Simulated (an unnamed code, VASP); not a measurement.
## One calculation of SiGe2, two programs

Contents of INCAR:

```
PREC     = Accurate       # precision mode
ENCUT    = 600            # plane-wave cutoff, eV
EDIFF    = 1E-7           # SCF threshold, eV
ISMEAR   = 0              # smearing method
SIGMA    = 0.1            # smearing width, eV
LREAL    = False          # projectors in reciprocal space
LASPH    = True           # aspherical terms in the spheres
NELM     = 80             # most SCF steps
ALGO     = Normal         # electronic algorithm
ISIF     = 3              # what is computed and relaxed
LWAVE    = False          # write WAVECAR
LCHARG   = False          # write CHGCAR
GGA      = PE             # functional
IBRION   = 2              # ionic algorithm
NSW      = 90             # ionic steps
EDIFFG   = -0.04          # ionic threshold
```

The input KPOINTS:

```
Automatic mesh
0
Gamma
  6 6 2
```

File POSCAR:

```
SiGe2
1.0
    2.9582785800      0.0000000000      0.0000000000
   -1.4791392900      2.5619444000      0.0000000000
    0.0000000000      0.0000000000     14.1879314100
Si Ge
2 4
Direct
    0.3333333300      0.6666666700      0.2500000000
    0.6666666700      0.3333333300      0.7500000000
    0.3333333300      0.6666666700      0.9166666700
    0.3333333300      0.6666666700      0.5833333300
    0.6666666700      0.3333333300      0.0833333300
    0.6666666700      0.3333333300      0.4166666700
```

Input for the unnamed code:

```yaml
crystal:
  lattice:
    - [2.95827858, 0.0, 0.0]
    - [-1.47913929, 2.5619444, 0.0]
    - [0.0, 0.0, 14.18793141]
  atoms:
    - { symbol: Si, position: [0.33333333, 0.66666667, 0.25] }
    - { symbol: Si, position: [0.66666667, 0.33333333, 0.75] }
    - { symbol: Ge, position: [0.33333333, 0.66666667, 0.91666667] }
    - { symbol: Ge, position: [0.33333333, 0.66666667, 0.58333333] }
    - { symbol: Ge, position: [0.66666667, 0.33333333, 0.08333333] }
    - { symbol: Ge, position: [0.66666667, 0.33333333, 0.41666667] }
basis:
  ecutwfc: 420
kpoints:
  mp_grid: { grid: [6, 6, 2] }
hamiltonian:
  xc: pbe
scf:
  occupations: { method: gaussian, width: 0.1 }
  lower_state_search: "off"
output:
  forces: true
  stress: true
  eigenvalues: true
relax:
  adjacent_minimum: "off"
  f_tol: 0.04
  max_steps: 70
  cell: { stress_tol: 0.4 }
```

Alike in both runs: task relaxation of cell and atoms; functional PBE; k mesh 6 × 6 × 2; occupations gaussian, width 0.1 eV; no spin polarisation.

```csv
,VASP,unnamed code
version,VASP 6.6.1,unnamed code
potentials or method,"VASP PAW PBE potentials, release 64 (Si, Ge_d)","scalar-relativistic, plane waves, PAW"
plane-wave cutoff (eV),600,420
valence electrons in the cell,64,64
```

|  | VASP | unnamed code | unnamed code less VASP |
| --- | --- | --- | --- |
| gap on the k mesh at the Fermi level, each at its own relaxed structure (eV) | none | none | - |
| relaxed volume (Å³/atom) | 17.99 | 17.95 | -0.042 |
| relaxed length of the cell vector where the two differ most in proportion (Å) | 13.704 | 13.752 | +0.0477 |

A gap of «none» marks a metal or a gap that the smearing closes.

The k mesh is coarse, so the values compare programs but aren't converged.

Cost of the runs:

|  | unnamed code | VASP |
| --- | --- | --- |
| wall time | 27 s | not given |
| run on | 1 thread | 1 core |
| processor | AMD EPYC 7571 | Intel Xeon Platinum 8375C (Ice Lake) |
| launch command | `dft run input.yaml --threads 1 --pin off --max-ram 2560MiB --backend cpu --events-out ev --progress --plain --runs-dir out` | `mpirun -np 1 vasp_std > vasp.out` |

Each run was timed once on a shared host, so it is rough. The unnamed code's time covers its whole relaxation, of 4 steps. The unnamed code was a development build.
